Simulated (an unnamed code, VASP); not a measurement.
TlBr: VASP beside the unnamed code

```
Tl Br
1.0
     3.99491    0.00000    0.00000
     0.00000    3.99491    0.00000
     0.00000    0.00000    3.99491
Tl Br
1 1
Direct
  0.00000 0.00000 0.00000
  0.50000 0.50000 0.50000
```

Alike in both runs: task single point; functional PBE; k mesh 6 × 6 × 6; non-collinear spin, spin-orbit coupling.

|  | VASP | unnamed code |
| --- | --- | --- |
| version | VASP 6.6.1 | unnamed code |
| potentials or method | VASP PAW PBE potentials, release 64 (Tl_d, Br) | plane waves, PAW |
| plane-wave cutoff (eV) | 500 | 420 |
| occupations | gaussian, width 0.01 eV | fixed |
| valence electrons in the cell | 20 | 20 |

```tsv
	VASP	unnamed code	unnamed code less VASP
pressure (GPa)	0.8	0.8	-0.02
net moment per atom (μB)	0.00	0.00	0.000
```
